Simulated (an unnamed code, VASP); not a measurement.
## Two plane-wave programs on CuAu

```xyz
2
Lattice="2.8840 0.0000 0.0000 0.0000 2.8840 0.0000 0.0000 0.0000 3.6700" Properties=species:S:1:pos:R:3 pbc="T T T"
Cu    1.4420    1.4420    1.8350
Au    0.0000    0.0000    0.0000
```

Change from the starting cell: strain +0.0300 x Voigt [1, 1, 0, 0, 0, 0], atoms carried along.

Alike in both runs: task single point; functional PBEsol; k mesh 18 × 18 × 14; occupations gaussian, width 0.15 eV; no spin polarisation.

```csv
,VASP,unnamed code
version,VASP 6.6.1,unnamed code
potentials or method,"VASP PAW PBE potentials, release 64 (Cu, Au)","scalar-relativistic, plane waves, PAW"
plane-wave cutoff (eV),520,420
valence electrons in the cell,22,38
```

The unnamed code gave:

* gap on the k mesh at the Fermi level (eV): none
* pressure (GPa): -10.1
* traceless stress, the component that is largest in VASP (GPa): 0.17

Q: Which values does VASP return?

A: gap on the k mesh at the Fermi level (eV): none; pressure (GPa): -10.0; traceless stress, the component that is largest in VASP (GPa): 0.21.

VASP's potentials were made for PBE, not for PBEsol. A gap of «none» marks a metal or a gap that the smearing closes. With one functional, cell and mesh, what is left measures potentials, basis and numerics. VASP's potentials hold 22 valence electrons a cell and the unnamed code's 38, so a difference there can come from the potentials and not from the codes.

Spin-orbit coupling is off throughout.

Time and hardware:

|  | VASP | unnamed code |
| --- | --- | --- |
| wall time | not given | 12 s |
| run on | 1 core | 1 thread |
| processor | AMD EPYC 9R14 (Zen 4) | Arm Neoverse V2 |
| launch command | `mpirun -np 1 vasp_std > vasp.out` | `dft run input.yaml --threads 1 --pin off --max-ram 2560MiB --backend cpu --events-out ev --progress --plain --runs-dir out` |

Each run was timed once on a host shared with other jobs, which can slow it. A time includes anything else that the run computed. The unnamed code was a development build. These times show the scale of the cost.
